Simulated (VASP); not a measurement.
Write the native input for VASP 6.6.1 that does the following.

| Property | Result |
| --- | --- |
| Task | relaxation of cell and atoms |
| Functional | PBE |
| Potentials or basis | VASP PAW PBE potentials, release 64 (Sr_sv, Ag, Ru_pv) |
| Cutoff | 600 eV |
| k mesh | 6 × 6 × 4 |
| Occupations | gaussian, width 0.1 eV |
| Spin | no spin polarisation |
| Dipole correction | no |
| Further INCAR settings | ALGO = Fast; EDIFF = 1e-06; IBRION = 2; EDIFFG = -0.04; NSW = 90; ISIF = 3 |

The structure of Sr4AgRu lies in POSCAR:

```
Sr4AgRu
1.0
    5.5079426470      0.0000000000      0.0000000000
   -2.7539713235      4.7700182549      0.0000000000
    0.0000000000      0.0000000000      6.9588357115
Sr Ag Ru
4 1 1
Direct
    0.3333333333      0.6666666667      0.7633322565
    0.3333333333      0.6666666667      0.2366677435
    0.6666666667      0.3333333333      0.2366677435
    0.6666666667      0.3333333333      0.7633322565
    0.0000000000      0.0000000000      0.5000000000
    0.0000000000      0.0000000000      0.0000000000
```

The cell was generated, and may not be a known phase.

The input as run:

INCAR

```
SYSTEM = Sr4AgRu
PREC = Accurate
ENCUT = 600
EDIFF = 1E-6
ISMEAR = 0
SIGMA = 0.1
LREAL = .False.
LASPH = .True.
NELM = 60
ALGO = Fast
ISIF = 3
LWAVE = .False.
LCHARG = .False.
GGA = PE
IBRION = 2
NSW = 90
EDIFFG = -0.04
```

KPOINTS

```
regular mesh
0
Gamma
  6 6 4
  0 0 0
```

Potentials or basis: VASP PAW PBE potentials, release 64 (Sr_sv, Ag, Ru_pv).

Launch:

```console
$ cat potpaw_PBE.64/Sr_sv/POTCAR potpaw_PBE.64/Ag/POTCAR potpaw_PBE.64/Ru_pv/POTCAR > POTCAR
$ mpirun -np 1 vasp_std > vasp.out
```

Results of the run:

- Relaxed volume: 30.11 Å³/atom
- Relaxed cell: a = 5.481 Å, b = 5.481 Å, c = 6.944 Å, α = 90.00°, β = 90.00°, γ = 120.00°
- Space group after relaxing (to 0.1 Å): P6/mmm (No. 191)
- Energy gained by relaxing: 0.4 meV/atom
- Ionic steps: 3
- Pressure after relaxing: 0.1 GPa
- Largest force after relaxing: 0.021 eV/Å
- Band gap on the k mesh: zero (an odd number of electrons rules out a gap without spin polarisation)

Wall time 14 min on 1 thread of Intel(R) Xeon(R) Platinum 8488C (Sapphire Rapids), with other jobs on the host, peak memory 0.49 GiB.
